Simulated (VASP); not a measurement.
**TiAl3: single point with PBE**

The system is TiAl3.

```
CELL_PARAMETERS angstrom
-1.92258 1.92258 4.31114
1.92258 -1.92258 4.31114
1.92258 1.92258 -4.31114
ATOMIC_POSITIONS crystal
Ti 0.00000 0.00000 0.00000
Al 0.50000 0.50000 0.00000
Al 0.75000 0.25000 0.50000
Al 0.25000 0.75000 0.50000
```

```yaml
Program: VASP 6.6.1
Task: single point
Functional: PBE
Potentials_or_basis: VASP PAW PBE potentials, release 64 (Ti_sv, Al)
Cutoff: 500 eV
k_mesh: 16 × 16 × 16
Occupations: gaussian, width 0.1 eV
Spin: no spin polarisation
```

```
Pressure               : -0.1 GPa
Band gap on the k mesh : zero (an odd number of electrons rules out a gap without spin polarisation)
```

Levels at points of the mesh, in eV from the Fermi level:
```tsv
k point	band 8	band 9	band 10	band 11	band 12	band 13	band 14	band 15
(0.00, 0.00, 0.00)	-1.38	-1.21	-1.21	0.82	1.71	1.71	2.23	2.35
(0.50, 0.00, 0.00)	-2.97	-1.05	-0.26	0.50	1.77	2.06	2.67	3.13
(0.50, 0.50, 0.00)	-3.73	-2.70	-2.20	-0.98	1.73	1.91	2.66	2.78
(0.50, 0.50, 0.50)	-0.93	-0.93	-0.23	0.70	0.70	0.93	3.04	4.61
```

It took 14 min on 1 thread of Oxide Virtual Turin-like Processor, on a shared host, peak memory 0.47 GiB.
